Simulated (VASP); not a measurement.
## PtSe2: vibrations by perturbation theory with LDA

PtSe2:

```xyz
3
Lattice="3.7414 0.0000 0.0000 -1.8707 3.2402 0.0000 0.0000 0.0000 4.7642" Properties=species:S:1:pos:R:3 pbc="T T T"
Pt    0.0000    0.0000    0.0000
Se    0.0000    2.1601    1.2614
Se    1.8707    1.0801    3.5028
```

```yaml
Program: VASP 6.6.1
Task: vibrations by perturbation theory
Functional: LDA
Potentials_or_basis: VASP PAW LDA potentials, release 64 (Pt, Se)
Cutoff: 520 eV
k_mesh: 12 × 12 × 8
Occupations: fermi-dirac, width 0.15 eV
Spin: no spin polarisation
Dipole_correction: no
Further_INCAR_settings: ALGO = Normal; EDIFF = 1e-08; IBRION = 8; NSW = 1
```

The highest phonon frequency at Γ, LO-TO splitting left out is 219 cm⁻¹.

Phonon frequencies in cm⁻¹ (negative: imaginary):
```tsv
q point	frequencies
(0.000, 0.000, 0.000)	0 0 0 161 161 207 218 219 219
```

Run time: 8.6 min on 1 thread of Intel(R) Xeon(R) 6975P-C (Granite Rapids), with other jobs on the host, peak memory 1.2 GiB.
